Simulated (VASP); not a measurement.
# Mg2Si (Fm-3m) in VASP: further runs

Runs on Mg2Si. Level: PBEsol. Tasks: elastic constants.

Program: VASP 6.6.1. These are calculated values, not measurements. Logs are shortened: lines on timing, memory, paths and dates and some standing lists are left out, and cuts for length are marked.

### Step 1. The cell of the first run

It takes space group Fm-3m (No. 225, cubic). Conventional cell: a = 6.290 Å, b = 6.290 Å, c = 6.290 Å, α = 90.00°, β = 90.00°, γ = 90.00°. Within 3.6 Å of Mg (site symmetry -43m) lie 4 Si at 2.72 Å and 6 Mg at 3.14 Å. Within 3.6 Å of Si (site symmetry m-3m) lie 8 Mg at 2.72 Å.

### Step 2. Elastic constants, PBEsol

INCAR

```
SYSTEM = Mg2Si
PREC = Accurate
ENCUT = 600
EDIFF = 1E-8
ISMEAR = -1
SIGMA = 0.1
LREAL = .False.
LASPH = .True.
NELM = 120
ALGO = Normal
ISIF = 3
LWAVE = .False.
LCHARG = .False.
GGA = PS
IBRION = 6
NFREE = 2
POTIM = 0.015
NSW = 1
GGA_COMPAT = .False.
```

KPOINTS

```
regular mesh
0
Gamma
  12 12 12
  0 0 0
```

POSCAR

```
Mg2Si
1.0
    0.0000000000      3.1447642981      3.1447642981
    3.1447642981      0.0000000000      3.1447642981
    3.1447642981      3.1447642981      0.0000000000
Mg Si
2 1
Direct
    0.2500000000      0.2500000000      0.2500000000
    0.7500000000      0.7500000000      0.7500000000
    0.0000000000      0.0000000000      0.0000000000
```

Potentials or basis: VASP PAW PBE potentials, release 64 (Mg, Si).

Run with:

```bash
$ cat potpaw_PBE.64/Mg/POTCAR potpaw_PBE.64/Si/POTCAR > POTCAR
$ mpirun -np 1 vasp_std > vasp.out
```

OUTCAR:

```text
SYSTEM = Mg2Si
   PREC = Accurate
   ENCUT = 600
   EDIFF = 1E-8
   ISMEAR = -1
   LREAL = .False.
   LASPH = .True.
   NELM = 120
   ISIF = 3
   GGA = PS
   IBRION = 6
   NFREE = 2
   POTIM = 0.015
   NSW = 1

 ion  position               nearest neighbor table
   1  0.250  0.250  0.250-   3 2.72   3 2.72   3 2.72   3 2.72   2 3.14   2 3.14   2 3.14   2 3.14
                             2 3.14   2 3.14
   2  0.750  0.750  0.750-   3 2.72   3 2.72   3 2.72   3 2.72   1 3.14   1 3.14   1 3.14   1 3.14
                             1 3.14   1 3.14
   3  0.000  0.000  0.000-   2 2.72   2 2.72   2 2.72   1 2.72   2 2.72   1 2.72   1 2.72   1 2.72

  LATTYP: Found a face centered cubic cell.
 ALAT       =     6.2895285962

  Lattice vectors:

 A1 = (   0.0000000000,   3.1447642981,   3.1447642981)
 A2 = (   3.1447642981,   0.0000000000,   3.1447642981)
 A3 = (   3.1447642981,   3.1447642981,   0.0000000000)

Analysis of symmetry for initial positions (statically):
=====================================================================
 Subroutine PRICEL returns:
 Original cell was already a primitive cell.

 Routine SETGRP: Setting up the symmetry group for a
 face centered cubic supercell.

 Subroutine GETGRP returns: Found 48 space group operations
 (whereof 48 operations were pure point group operations)
 out of a pool of 48 trial point group operations.

The static configuration has the point symmetry O_h .

Analysis of symmetry for dynamics (positions and initial velocities):
=====================================================================
 Subroutine PRICEL returns:
 Original cell was already a primitive cell.

 Routine SETGRP: Setting up the symmetry group for a
 face centered cubic supercell.

 Subroutine GETGRP returns: Found 48 space group operations
 (whereof 48 operations were pure point group operations)
 out of a pool of 48 trial point group operations.

The dynamic configuration has the point symmetry O_h .

 Subroutine INISYM returns: Found 48 space group operations
 (whereof 48 operations are pure point group operations),
 and found     1 'primitive' translations

----------------------------------------------------------------------------------------

                                     Primitive cell

  volume of cell :      62.2006

  direct lattice vectors                    reciprocal lattice vectors
     0.000000000  3.144764298  3.144764298    -0.158994428  0.158994428  0.158994428
     3.144764298  0.000000000  3.144764298     0.158994428 -0.158994428  0.158994428
     3.144764298  3.144764298  0.000000000     0.158994428  0.158994428 -0.158994428

  length of vectors
     4.447368321  4.447368321  4.447368321     0.275386427  0.275386427  0.275386427

  position of ions in fractional coordinates (direct lattice)
     0.250000000  0.250000000  0.250000000
     0.750000000  0.750000000  0.750000000
     0.000000000  0.000000000  0.000000000

  ion indices of the primitive-cell ions
   primitive index   ion index
                 1           1
                 2           2
                 3           3

----------------------------------------------------------------------------------------

 KPOINTS: regular mesh

Automatic generation of k-mesh.
 Grid dimensions read from file:
 generate k-points for:   12   12   12
[... 115 lines left out ...]

  FORCE on cell =-STRESS in cart. coord.  units (eV):
  Direction    XX          YY          ZZ          XY          YZ          ZX
  --------------------------------------------------------------------------------------
  -------------------------------------------------------------------------------------
  Total        0.3757793      0.3757793      0.3757793      0.0000000      0.0000000     -0.0000000
  in kB        9.6794162      9.6794162      9.6794162      0.0000000      0.0000000     -0.0000000
  external PRESSURE =       9.6794162 kB  Pullay stress =       0.0000000 kB
[... 92 lines left out ...]
  FREE ENERGIE OF THE ION-ELECTRON SYSTEM (eV)
  ---------------------------------------------------
  free  energy   TOTEN  =        -9.6607923857 eV

  energy  without entropy=       -9.6546488584  energy(sigma->0) =       -9.65772062

[... ionic steps 4 to 14 ...]

--------------------------------------- Ionic step       15  -------------------------------------------

 number of electron       8.0000000 magnetization

------------------------ aborting loop because EDIFF is reached ----------------------------------------
[... 69 lines left out ...]
--------------------------------------- Ionic step       17  -------------------------------------------

 number of electron       8.0000000 magnetization

 Free energy of the ion-electron system (eV)
  ---------------------------------------------------
  ext. energy  EPLUGINS =         0.00000000
  ---------------------------------------------------
  free energy    TOTEN  =        -9.67128554 eV

  energy without entropy =       -9.66533091  energy(sigma->0) =       -9.66830823

 E-fermi :   3.8442     XC(G=0):  -8.9753

 val. band max:        3.8216546306   @ k =   0.0000   0.5000   0.5000
 cond. band min:       4.0046795558   @ k =   0.4167   0.4167   0.0000
 fundamental gap:      0.1830249251
 Fermi energy:         3.8442247554

 k-point     1 :       0.0000    0.0000    0.0000
  band No.  band energies     occupation
      1      -5.5197      2.00000
      2       3.7262      1.53013
      3       3.7262      1.53013
      4       3.7266      1.52854
      5       5.7143      0.00000
      6       6.3141      0.00000
      7       6.3143      0.00000
      8       6.3143      0.00000
[... 243 lines left out ...]
 k-point    24 :      -0.4167    0.1667    0.0000
  band No.  band energies     occupation
      1      -3.8874      2.00000
      2      -0.8724      2.00000
      3       1.5868      2.00000
      4       2.7067      1.99998
      5       5.3246      0.00000
      6       6.8477      0.00000
      7       7.0881      0.00000
      8       9.3619      0.00000

 [... further k-points ...]

------------------------ aborting loop because EDIFF is reached ----------------------------------------

  FORCE on cell =-STRESS in cart. coord.  units (eV):
  Direction    XX          YY          ZZ          XY          YZ          ZX
  --------------------------------------------------------------------------------------
  -------------------------------------------------------------------------------------
  Total        0.3765335      0.3780047      0.3780047     -0.0000000     -0.0000000      0.0000000
  in kB        9.6988434      9.7367370      9.7367370     -0.0000000     -0.0000000      0.0000000
  external PRESSURE =       9.7241058 kB  Pullay stress =       0.0000000 kB
[... 18 lines left out ...]
  FREE ENERGIE OF THE ION-ELECTRON SYSTEM (eV)
  ---------------------------------------------------
  free  energy   TOTEN  =        -9.6712855441 eV

  energy  without entropy=       -9.6653309123  energy(sigma->0) =       -9.66830823

 INTERNAL STRAIN TENSORS FROM STRAINED CELLS
 ============================================

 INTERNAL STRAIN TENSOR FOR ION    1 for displacements in x,y,z  (eV/Angst):
          X           Y           Z          XY          YZ          ZX
  --------------------------------------------------------------------------------
  x    -0.00000     0.00000     0.00000     0.00000    -2.26773    -0.00000
  y    -0.00000    -0.00000     0.00000     0.00000     0.00000    -2.26812
  z    -0.00000     0.00000    -0.00000    -2.26788     0.00000    -0.00000

 INTERNAL STRAIN TENSORS FROM DISPLACED ATOMS
 ============================================

 INTERNAL STRAIN TENSOR FOR ION    1 for displacements in x,y,z  (eV/Angst):
          X           Y           Z          XY          YZ          ZX
  --------------------------------------------------------------------------------
  x     0.00000     0.00000     0.00000     0.00000    -2.26150     0.00000
  y    -0.00000     0.00000    -0.00000     0.00000     0.00000    -2.26150
  z     0.00000     0.00000     0.00000    -2.26150     0.00000     0.00000

 INTERNAL STRAIN TENSOR FOR ION    3 for displacements in x,y,z  (eV/Angst):
          X           Y           Z          XY          YZ          ZX
  --------------------------------------------------------------------------------
  x     0.00000     0.00000     0.00000     0.00000     0.00000     0.00000
  y     0.00000     0.00000     0.00000     0.00000     0.00000     0.00000
  z     0.00000     0.00000     0.00000     0.00000     0.00000     0.00000

 Eigenvectors and eigenvalues of the dynamical matrix
 ----------------------------------------------------

   1 f  =    8.712992 THz    54.745346 2PiTHz  290.634142 cm-1    36.034025 meV
             X         Y         Z           dx          dy          dz
      1.572382  1.572382  1.572382    -0.010789   -0.054100    0.424332
      4.717146  4.717146  4.717146    -0.010789   -0.054100    0.424332
      0.000000  0.000000  0.000000     0.020072    0.100654   -0.789471
[... 43 lines left out ...]
   9 f/i=    0.000096 THz     0.000606 2PiTHz    0.003215 cm-1     0.000399 meV
             X         Y         Z           dx          dy          dz
      1.572382  1.572382  1.572382     0.504770    0.238317   -0.072878
      4.717146  4.717146  4.717146     0.504770    0.238317   -0.072878
      0.000000  0.000000  0.000000     0.542617    0.256185   -0.078342

--------------------------------------------------------------------------------------------------------

 ELASTIC MODULI CONTR FROM IONIC RELAXATION (kBar)
 Direction    XX          YY          ZZ          XY          YZ          ZX
 --------------------------------------------------------------------------------
 XX          -0.0000      0.0000     -0.0000     -0.0000     -0.0000     -0.0000
 YY           0.0000     -0.0000     -0.0000     -0.0000      0.0000      0.0000
 ZZ          -0.0000     -0.0000     -0.0000     -0.0000      0.0000     -0.0000
 XY          -0.0000     -0.0000     -0.0000    -42.1085      0.0000     -0.0000
 YZ          -0.0000      0.0000      0.0000      0.0000    -42.1085     -0.0000
 ZX          -0.0000      0.0000     -0.0000     -0.0000     -0.0000    -42.1085
 --------------------------------------------------------------------------------

 TOTAL ELASTIC MODULI (kBar)
 Direction    XX          YY          ZZ          XY          YZ          ZX
 --------------------------------------------------------------------------------
 XX        1222.5552    280.0087    280.0087      0.0000     -0.0000      0.0000
 YY         280.0087   1222.5552    280.0087     -0.0000     -0.0000     -0.0000
 ZZ         280.0087    280.0087   1222.5552     -0.0000     -0.0000      0.0000
 XY           0.0000     -0.0000     -0.0000    458.0614      0.0000     -0.0000
 YZ          -0.0000     -0.0000     -0.0000      0.0000    458.0614     -0.0000
 ZX           0.0000     -0.0000      0.0000     -0.0000     -0.0000    458.0614
 --------------------------------------------------------------------------------
```

Wall time 19 min (1 thread of AMD EPYC 9R45 (Zen 5), shared host); peak memory 0.63 GiB.

Results:

| Quantity | Value |
| --- | --- |
| Elastic constants C11, C12, C44 | 123, 29, 46 GPa |
| Voigt bulk modulus | 60 GPa |
| Highest phonon frequency at Γ | 291 cm⁻¹ |

Phonon frequencies in cm⁻¹ (negative: imaginary):
| q point | frequencies |
| --- | --- |
| (0.000, 0.000, 0.000) | 0 0 0 265 265 265 291 291 291 |

Elastic tensor in Voigt notation (GPa, in the Cartesian axes of the cell as first typed):
```
123  29  29   0   0   0
 29 123  29   0   0   0
 29  29 123   0   0   0
  0   0   0  46   0   0
  0   0   0   0  46   0
  0   0   0   0   0  46
```

Clamped-ion elastic tensor (GPa):
```
123  29  29   0   0   0
 29 123  29   0   0   0
 29  29 123   0   0   0
  0   0   0  50   0   0
  0   0   0   0  50   0
  0   0   0   0   0  50
```

On the elastic constants: the cell is under a pressure of 0.97 GPa, the mean of the first three numbers on OUTCAR's first "in kB" line. With IBRION = 6, VASP's tables follow a convention in which the nine constants of the upper-left block (C11, C12, …, C33) lack the cell's pressure, while stability, moduli and sound speeds follow from the slopes of stress against strain, which include it. So 0.97 GPa was added to those nine, and the others, such as C44, are unchanged. That makes C11 123 GPa in place of 122, and the Voigt bulk modulus 60 GPa in place of 59. The table in the OUTCAR excerpt is as VASP printed it.

Caveat: the PAW data sets were made with another functional, which shifts forces and pressure a little.

### Step 3. Elastic constants, PBEsol

This run uses another cell than the first one, of 20.41 Å³/atom.

INCAR

```
PREC     = Accurate       # precision mode
ENCUT    = 600            # plane-wave cutoff, eV
EDIFF    = 1E-8           # SCF threshold, eV
ISMEAR   = -1             # smearing method
SIGMA    = 0.1            # smearing width, eV
LREAL    = F              # projectors in reciprocal space
LASPH    = T              # aspherical terms in the spheres
NELM     = 120            # most SCF steps
ALGO     = Normal         # electronic algorithm
ISIF     = 3              # what is computed and relaxed
LWAVE    = F              # write WAVECAR
LCHARG   = F              # write CHGCAR
GGA      = PS             # functional
NBANDS   = 11             # bands
IBRION   = 6              # ionic algorithm
NFREE    = 2            
POTIM    = 0.015          # step
NSW      = 1              # ionic steps
GGA_COMPAT= F
```

KPOINTS

```
regular mesh
0
Gamma
  12 12 12
```

POSCAR

```
Mg2Si
1.0
    0.0000000000      3.1282875291      3.1282875291
    3.1282875291      0.0000000000      3.1282875291
    3.1282875291      3.1282875291      0.0000000000
Mg Si
2 1
Direct
    0.2500000000      0.2500000000      0.2500000000
    0.7500000000      0.7500000000      0.7500000000
    0.0000000000      0.0000000000      0.0000000000
```

Potentials or basis: VASP PAW PBE potentials, release 64 (Mg, Si).

Run with:

```bash
$ cat potpaw_PBE.64/Mg/POTCAR potpaw_PBE.64/Si/POTCAR > POTCAR
$ mpirun -np 1 vasp_std > vasp.out
```

Run time: 46 min. Hardware: 1 thread of Oxide Virtual Turin-like, shared host; peak memory 0.7 GiB.

It converged, with:

```yaml
Elastic_constants_C11_C12_C44: 128, 32, 47 GPa
Voigt_bulk_modulus: 64 GPa
Highest_phonon_frequency_at_Γ: 299 cm⁻¹
```

Phonon frequencies in cm⁻¹ (negative: imaginary):
| q point | frequencies |
| --- | --- |
| (0.000, 0.000, 0.000) | 0 0 0 270 270 270 299 299 299 |

Elastic tensor in Voigt notation (GPa, in the Cartesian axes of the cell as first typed):
```
128  32  32   0   0   0
 32 128  32   0   0   0
 32  32 128   0   0   0
  0   0   0  47   0   0
  0   0   0   0  47   0
  0   0   0   0   0  47
```

Clamped-ion elastic tensor (GPa):
```
128  32  32   0   0   0
 32 128  32   0   0   0
 32  32 128   0   0   0
  0   0   0  53   0   0
  0   0   0   0  53   0
  0   0   0   0   0  53
```

On the elastic constants: here the cell is under a pressure of 1.9 GPa, so 1.9 GPa was added to the nine constants of the upper-left block (C11, C12, …, C33). That makes C11 128 GPa in place of 126, and the Voigt bulk modulus 64 GPa in place of 62.

Caveat: the cell is under stress, which shifts elastic constants; the PAW data sets were made with another functional, which shifts forces and pressure a little.
